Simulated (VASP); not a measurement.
# WS2 in VASP: further runs

Runs on WS2. Level: PBE. Tasks: single point, relaxation of cell and atoms.

All numbers are computed with VASP 6.6.1; they aren't measurements. Logs are shortened: lines on timing, memory, paths and dates and some standing lists are left out, and cuts for length are marked.

**1. The cell of the first run**

The cell holds a slab with vacuum, 3 atoms: a = 3.189 Å, b = 3.189 Å, c = 16.951 Å, α = 90.00°, β = 90.00°, γ = 120.00°.

**2. Single point, PBE**

The input, INCAR:

```
SYSTEM = WS2
PREC = Accurate ; ENCUT = 520
EDIFF = 1E-6 ; ISMEAR = 0
SIGMA = 0.02 ; LREAL = .False.
LASPH = .True. ; NELM = 100
ALGO = Normal ; ISIF = 2
LWAVE = .False. ; LCHARG = .False.
GGA = PE ; NBANDS = 20
```

The input, KPOINTS:

```
regular mesh
0
Gamma
  12 12 2
  0 0 0
```

The input, POSCAR:

```
WS2
1.0
    3.1885197258      0.0000000000      0.0000000000
   -1.5942598629      2.7613390830      0.0000000000
    0.0000000000      0.0000000000     16.9506689665
W S
1 2
Direct
    0.3333333333      0.6666666667      0.0000000000
    0.6666666667      0.3333333333      0.9073236530
    0.6666666667      0.3333333333      0.0926763470
```

Potentials or basis: VASP PAW PBE potentials, release 64 (W_sv, S).

Run with:

```console
$ cat potpaw_PBE.64/W_sv/POTCAR potpaw_PBE.64/S/POTCAR > POTCAR
$ mpirun -np 1 vasp_std > vasp.out
```

OUTCAR:

```text
SYSTEM = WS2
   PREC = Accurate
   ENCUT = 520
   EDIFF = 1E-6
   ISMEAR = 0
   LREAL = .False.
   LASPH = .True.
   NELM = 100
   ISIF = 2
   GGA = PE

 ion  position               nearest neighbor table
   1  0.333  0.667  0.000-   2 2.42   3 2.42   2 2.42   3 2.42   2 2.42   3 2.42
   2  0.667  0.333  0.907-   1 2.42   1 2.42   1 2.42
   3  0.667  0.333  0.093-   1 2.42   1 2.42   1 2.42

  LATTYP: Found a hexagonal cell.
 ALAT       =     3.1885197258
 C/A-ratio  =     5.3161562180

  Lattice vectors:

 A1 = (   3.1885197258,   0.0000000000,   0.0000000000)
 A2 = (  -1.5942598629,   2.7613390830,   0.0000000000)
 A3 = (   0.0000000000,   0.0000000000,  16.9506689665)

Analysis of symmetry for initial positions (statically):
=====================================================================
 Subroutine PRICEL returns:
 Original cell was already a primitive cell.

 Routine SETGRP: Setting up the symmetry group for a
 hexagonal supercell.

 Subroutine GETGRP returns: Found 12 space group operations
 (whereof 12 operations were pure point group operations)
 out of a pool of 24 trial point group operations.

The static configuration has the point symmetry D_3h.

Analysis of symmetry for dynamics (positions and initial velocities):
=====================================================================
 Subroutine PRICEL returns:
 Original cell was already a primitive cell.

 Routine SETGRP: Setting up the symmetry group for a
 hexagonal supercell.

 Subroutine GETGRP returns: Found 12 space group operations
 (whereof 12 operations were pure point group operations)
 out of a pool of 24 trial point group operations.

The dynamic configuration has the point symmetry D_3h.

 Subroutine INISYM returns: Found 12 space group operations
 (whereof 12 operations are pure point group operations),
 and found     1 'primitive' translations

----------------------------------------------------------------------------------------

                                     Primitive cell

  volume of cell :     149.2436

  direct lattice vectors                    reciprocal lattice vectors
     3.188519726  0.000000000  0.000000000     0.313625157  0.181071569  0.000000000
    -1.594259863  2.761339083  0.000000000     0.000000000  0.362143138  0.000000000
     0.000000000  0.000000000 16.950668967     0.000000000  0.000000000  0.058994722

  length of vectors
     3.188519726  3.188519726 16.950668967     0.362143138  0.362143138  0.058994722

  position of ions in fractional coordinates (direct lattice)
     0.333333333  0.666666667  0.000000000
     0.666666667  0.333333333  0.907323653
     0.666666667  0.333333333  0.092676347

  ion indices of the primitive-cell ions
   primitive index   ion index
                 1           1
                 2           2
                 3           3

----------------------------------------------------------------------------------------

 KPOINTS: regular mesh

Automatic generation of k-mesh.
 Grid dimensions read from file:
 generate k-points for:   12   12    2

 Generating k-lattice:

  Cartesian coordinates                     Fractional coordinates (reciprocal lattice)
     0.026135430  0.015089297  0.000000000     0.083333333  0.000000000  0.000000000
     0.000000000  0.030178595  0.000000000     0.000000000  0.083333333  0.000000000
     0.000000000  0.000000000  0.029497361     0.000000000  0.000000000  0.500000000

  Length of vectors
     0.030178595  0.030178595  0.029497361

  Shift w.r.t. Gamma in fractional coordinates (k-lattice)
     0.000000000  0.000000000  0.000000000

 Subroutine IBZKPT returns following result:
 ===========================================

 Found     38 irreducible k-points:

 Following reciprocal coordinates:
            Coordinates               Weight
  0.000000  0.000000  0.000000      1.000000
  0.083333  0.000000  0.000000      6.000000
  0.166667 -0.000000  0.000000      6.000000
  0.250000 -0.000000  0.000000      6.000000
  0.333333 -0.000000  0.000000      6.000000
  0.416667  0.000000  0.000000      6.000000
[... 16 lines left out ...]
  0.250000 -0.000000  0.500000      6.000000
  0.333333 -0.000000  0.500000      6.000000
 [... further k-points ...]
   k-points           NKPTS =     38   k-points in BZ     NKDIM =     38   number of bands    NBANDS=     20
   number of dos      NEDOS =    301   number of ions     NIONS =      3
   total plane-waves  NPLWV =  72576
   dimension x,y,z NGX =    24 NGY =   24 NGZ =  126
   dimension x,y,z NGXF=    48 NGYF=   48 NGZF=  252
   ions per type =               1   2
   NGX,Y,Z   is equivalent  to a cutoff of  12.51, 12.51, 12.36 a.u.
   NGXF,Y,Z  is equivalent  to a cutoff of  25.03, 25.03, 24.72 a.u.
 SYSTEM =  WS2
   PREC   = accura    normal or accurate (medium, high low for compatibility)
   ISTART =      0    job   : 0-new  1-cont  2-samecut
   ICHARG =      2    charge: 1-file 2-atom 10-const
   ISPIN  =      1    spin polarized calculation?
   LNONCOLLINEAR =      F non collinear calculations
   LSORBIT =      F    spin-orbit coupling
   LASPH  =      T    aspherical Exc in radial PAW
   ENCUT  =  520.0 eV  38.22 Ry    6.18 a.u.   5.93  5.93 31.52*2*pi/ulx,y,z
   NELM   =    100;   NELMIN=  2; NELMDL= -5     # of ELM steps
   EDIFF  = 0.1E-05   stopping-criterion for ELM
   LREAL  =      F    real-space projection
   EDIFFG = 0.1E-04   stopping-criterion for IOM
   NSW    =      0    number of steps for IOM
   IBRION =     -1    ionic relax: 0-MD 1-quasi-New 2-CG
   NFREE  =      0    steps in history (QN), initial steepest desc. (CG)
   ISIF   =      2    stress and relaxation
   ISYM   =      2    0-nonsym 1-usesym 2-fastsym
   POTIM  = 0.5000    time-step for ionic-motion
   TEBEG  =    0.0;   TEEND  =   0.0 temperature during run
   PSTRESS=    0.0 pullay stress
   NELECT =      26.0000    total number of electrons
   NUPDOWN=      -1.0000    fix difference up-down
   EMIN   =  10.00;   EMAX   =-10.00  energy-range for DOS
   EFERMI =   0.00;   METHOD = LEGACY
   ISMEAR =     0;   SIGMA  =   0.02  broadening in eV -4-tet -1-fermi 0-gaus
   EFERMI_NEDOS =   21; number of points for ismear=-14 and -15
   IALGO  =     38    algorithm
   IMIX   =      4    mixing-type and parameters
     AMIX     =   0.40;   BMIX     =  1.00
     AMIX_MAG =   1.60;   BMIX_MAG =  1.00
  volume/ion in A,a.u.               =      49.75       335.72
  Fermi-wavevector in a.u.,A,eV,Ry     =   0.914325  1.727824 11.374344  0.835991
  Thomas-Fermi vector in A             =   2.038939
   LORBIT       =      0    0 simple, 1 ext, 2 COOP (PROOUT), +10 PAW based schemes
   GGA     = PE    functional components
   LHFCALC =     F    Hartree Fock is set to
   AEXX    =    0.0000 exact exchange contribution
   IVDW    =     0    specifies the selected vdW correction
   LEPSILON=     F    determine dielectric tensor
   LRPA    =     F    only Hartree local field effects (RPA)
 non-spin polarized calculation
 Gauss-broadening in eV      SIGMA  =   0.02
  energy-cutoff  :      520.00
  volume of cell :      149.24
 maximum number of plane-waves:      4056
 NGX is ok and might be reduce to    24
   NGX = 11   NGY = 11   NGZ = 63

 number of electron      26.0000002 magnetization

 Free energy of the ion-electron system (eV)
  ---------------------------------------------------
  ext. energy  EPLUGINS =         0.00000000
  ---------------------------------------------------
  free energy    TOTEN  =       -23.67476370 eV

  energy without entropy =      -23.67476370  energy(sigma->0) =      -23.67476370

 E-fermi :  -1.0991     XC(G=0):  -4.5448

 val. band max:       -1.2164087453   @ k =   0.3333   0.3333   0.5000
 cond. band min:       0.5921074177   @ k =   0.3333   0.3333   0.0000
 fundamental gap:      1.8085161629
 Fermi energy:        -1.0990708679

 k-point     1 :       0.0000    0.0000    0.0000
  band No.  band energies     occupation
      1     -75.2605      2.00000
      2     -39.4879      2.00000
      3     -39.3447      2.00000
      4     -39.3447      2.00000
      5     -15.9307      2.00000
      6     -14.3167      2.00000
[... 12 lines left out ...]
     19       4.2414      0.00000
     20       4.3376      0.00000

 k-point     2 :       0.0833    0.0000    0.0000
  band No.  band energies     occupation
      1     -75.2594      2.00000
      2     -39.4839      2.00000
      3     -39.3669      2.00000
      4     -39.3499      2.00000
      5     -15.8175      2.00000
      6     -14.2748      2.00000
[... 12 lines left out ...]
     19       4.3787      0.00000
     20       4.7082      0.00000

 k-point     3 :       0.1667   -0.0000    0.0000
  band No.  band energies     occupation
      1     -75.2564      2.00000
      2     -39.4731      2.00000
      3     -39.4271      2.00000
      4     -39.3640      2.00000
      5     -15.4954      2.00000
      6     -14.1560      2.00000
[... 12 lines left out ...]
     19       4.7726      0.00000
     20       5.5649      0.00000

 k-point     4 :       0.2500   -0.0000    0.0000
  band No.  band energies     occupation
      1     -75.2524      2.00000
      2     -39.5084      2.00000
      3     -39.4582      2.00000
      4     -39.3832      2.00000
      5     -15.0169      2.00000
      6     -13.9814      2.00000
[... 12 lines left out ...]
     19       5.3724      0.00000
     20       6.1015      0.00000

 k-point     5 :       0.3333   -0.0000    0.0000
  band No.  band energies     occupation
      1     -75.2484      2.00000
      2     -39.5885      2.00000
      3     -39.4433      2.00000
      4     -39.4023      2.00000
      5     -14.4760      2.00000
      6     -13.7896      2.00000
[... 12 lines left out ...]
     19       6.0140      0.00000
     20       6.0151      0.00000
[... 353 lines left out ...]
      6     -14.2748      2.00000
[... 12 lines left out ...]
     19       4.1677      0.00000
     20       4.8784      0.00000

 k-point    22 :       0.1667   -0.0000    0.5000
  band No.  band energies     occupation
      1     -75.2564      2.00000
      2     -39.4731      2.00000
      3     -39.4271      2.00000
      4     -39.3640      2.00000
      5     -15.4954      2.00000
      6     -14.1560      2.00000
[... 12 lines left out ...]
     19       4.6216      0.00000
     20       5.9738      0.00000

 k-point    23 :       0.2500   -0.0000    0.5000
  band No.  band energies     occupation
      1     -75.2524      2.00000
      2     -39.5084      2.00000
      3     -39.4582      2.00000
      4     -39.3832      2.00000
      5     -15.0169      2.00000
      6     -13.9814      2.00000
[... 12 lines left out ...]
     19       5.2007      0.00000
     20       6.5357      0.00000

 k-point    24 :       0.3333   -0.0000    0.5000
  band No.  band energies     occupation
      1     -75.2484      2.00000
      2     -39.5885      2.00000
      3     -39.4433      2.00000
      4     -39.4023      2.00000
      5     -14.4760      2.00000
      6     -13.7896      2.00000
[... 12 lines left out ...]
     19       5.9339      0.00000
     20       6.0844      0.00000

 [... further k-points ...]
[... 5 lines left out ...]
  --------------------------------------------------------------------------------------
  -------------------------------------------------------------------------------------
  Total       -0.0470941     -0.0470941     -0.0257891     -0.0000000     -0.0000000      0.0000000
  in kB       -0.5055701     -0.5055701     -0.2768537     -0.0000000     -0.0000000      0.0000000
  external PRESSURE =      -0.4293313 kB  Pullay stress =       0.0000000 kB

 VOLUME and BASIS-vectors are now :
 -----------------------------------------------------------------------------
  energy-cutoff  :      520.00
  volume of cell :      149.24
      direct lattice vectors                 reciprocal lattice vectors
     3.188519726  0.000000000  0.000000000     0.313625157  0.181071569  0.000000000
    -1.594259863  2.761339083  0.000000000     0.000000000  0.362143138  0.000000000
     0.000000000  0.000000000 16.950668967     0.000000000  0.000000000  0.058994722

 POSITION                                       TOTAL-FORCE (eV/Angst)
 -----------------------------------------------------------------------------------
     -0.00000      1.84089      0.00000         0.000000     -0.000000      0.000000
      1.59426      0.92045     15.37974        -0.000000      0.000000     -0.000797
      1.59426      0.92045      1.57093        -0.000000      0.000000      0.000797
 -----------------------------------------------------------------------------------
    total drift:                               -0.000000      0.000000      0.000000

  FREE ENERGIE OF THE ION-ELECTRON SYSTEM (eV)
  ---------------------------------------------------
  free  energy   TOTEN  =       -23.6747636982 eV

  energy  without entropy=      -23.6747636982  energy(sigma->0) =      -23.67476370
```

Wall time 1.8 min (1 thread of Intel Xeon Platinum 8259CL at 2.50GHz (Skylake/Cascade Lake), shared host); peak memory 0.3 GiB.

Results:

```yaml
Free_energy: -23.6748 eV
Band_gap_on_the_k_mesh: 1.81 eV, direct
```

Caveat: spin-orbit coupling is left out, which moves the levels of the heavy elements.

**3. Single point, PBE**

The input, INCAR:

```
PREC = Accurate
ENCUT = 520
EDIFF = 1E-6
ISMEAR = 0
SIGMA = 0.02
LREAL = False
LASPH = True
NELM = 80
ALGO = Normal
ISIF = 2
LWAVE = False
LCHARG = True
GGA = PE
LELF = True
LVHAR = True
NBANDS = 20
```

The input, KPOINTS:

```
Automatic mesh
0
Gamma
  12 12 2
```

The input, POSCAR:

```
WS2
1.0
    3.1885197112      0.0000000000      0.0000000000
   -1.5942598556      2.7613390704      0.0000000000
    0.0000000000      0.0000000000     16.9506691894
W S
1 2
Direct
    0.3333333333      0.6666666667      0.0000000000
    0.6666666667      0.3333333333      0.9073236551
    0.6666666667      0.3333333333      0.0926763449
```

Potentials or basis: VASP PAW PBE potentials, release 64 (W_sv, S).

Run with:

```console
$ cat potpaw_PBE.64/W_sv/POTCAR potpaw_PBE.64/S/POTCAR > POTCAR
$ mpirun -np 1 vasp_std > vasp.out
```

OUTCAR:

```text
PREC = Accurate
   ENCUT = 520
   EDIFF = 1E-6
   ISMEAR = 0
   LREAL = False
   LASPH = True
   NELM = 80
   ISIF = 2
   GGA = PE

 ion  position               nearest neighbor table
   1  0.333  0.667  0.000-   2 2.42   3 2.42   2 2.42   3 2.42   2 2.42   3 2.42
   2  0.667  0.333  0.907-   1 2.42   1 2.42   1 2.42
   3  0.667  0.333  0.093-   1 2.42   1 2.42   1 2.42

  LATTYP: Found a hexagonal cell.
 ALAT       =     3.1885197112
 C/A-ratio  =     5.3161563122

  Lattice vectors:

[... 194 lines left out ...]
      5     -15.9307      2.00000
      6     -14.3167      2.00000
[... 541 lines left out ...]
     19       5.9339      0.00000
     20       6.0844      0.00000

 [... further k-points ...]
[... 5 lines left out ...]
  --------------------------------------------------------------------------------------
  -------------------------------------------------------------------------------------
  Total       -0.0470932     -0.0470932     -0.0257878      0.0000000      0.0000000      0.0000000
  in kB       -0.5055609     -0.5055609     -0.2768403      0.0000000      0.0000000      0.0000000
  external PRESSURE =      -0.4293207 kB  Pullay stress =       0.0000000 kB

 VOLUME and BASIS-vectors are now :
 -----------------------------------------------------------------------------
  energy-cutoff  :      520.00
  volume of cell :      149.24
      direct lattice vectors                 reciprocal lattice vectors
     3.188519711  0.000000000  0.000000000     0.313625159  0.181071570  0.000000000
    -1.594259856  2.761339070  0.000000000     0.000000000  0.362143139  0.000000000
     0.000000000  0.000000000 16.950669189     0.000000000  0.000000000  0.058994721

 POSITION                                       TOTAL-FORCE (eV/Angst)
 -----------------------------------------------------------------------------------
     -0.00000      1.84089      0.00000        -0.000000     -0.000000      0.000000
      1.59426      0.92045     15.37974         0.000000      0.000000     -0.000798
      1.59426      0.92045      1.57093         0.000000      0.000000      0.000798
 -----------------------------------------------------------------------------------
    total drift:                               -0.000000      0.000000     -0.000000

  FREE ENERGIE OF THE ION-ELECTRON SYSTEM (eV)
  ---------------------------------------------------
  free  energy   TOTEN  =       -23.6747636982 eV

  energy  without entropy=      -23.6747636982  energy(sigma->0) =      -23.67476370
```

stdout:

```text
POSCAR found type information on POSCAR W S
 POSCAR found :  2 types and       3 ions
 scaLAPACK will be used
 LDA part: xc-table for (Slater+PW92), standard interpolation
 POSCAR, INCAR and KPOINTS ok, starting setup
 FFT: planning ... GRIDC
 FFT: planning ... GRID_SOFT
 FFT: planning ... GRID
 WAVECAR not read
 entering main loop
```

It took 1.8 min on 1 thread of Intel Xeon 6975P-C (Granite Rapids), shared host; peak memory 0.3 GiB.

What came out:

- Free energy: -23.6748 eV
- Band gap on the k mesh: 1.81 eV, direct

Levels at points of the mesh, in eV from the valence-band top:
| k point | band 10 | band 11 | band 12 | band 13 | band 14 | band 15 | band 16 | band 17 |
| --- | --- | --- | --- | --- | --- | --- | --- | --- |
| (0.00, 0.00, 0.00) | -2.11 | -1.62 | -1.62 | -0.04 | 2.87 | 2.87 | 3.02 | 3.02 |
| (0.50, 0.00, 0.00) | -3.39 | -2.14 | -1.28 | -0.92 | 2.83 | 3.28 | 4.04 | 4.69 |
| (0.00, 0.00, 0.50) | -2.11 | -1.62 | -1.62 | -0.04 | 2.87 | 2.87 | 3.02 | 3.02 |
| (0.50, 0.00, 0.50) | -3.39 | -2.14 | -1.28 | -0.92 | 2.83 | 3.28 | 4.04 | 4.69 |

Caveat: spin-orbit coupling is left out, which moves the levels of the heavy elements.

(Part 1 of 2 ends here.)
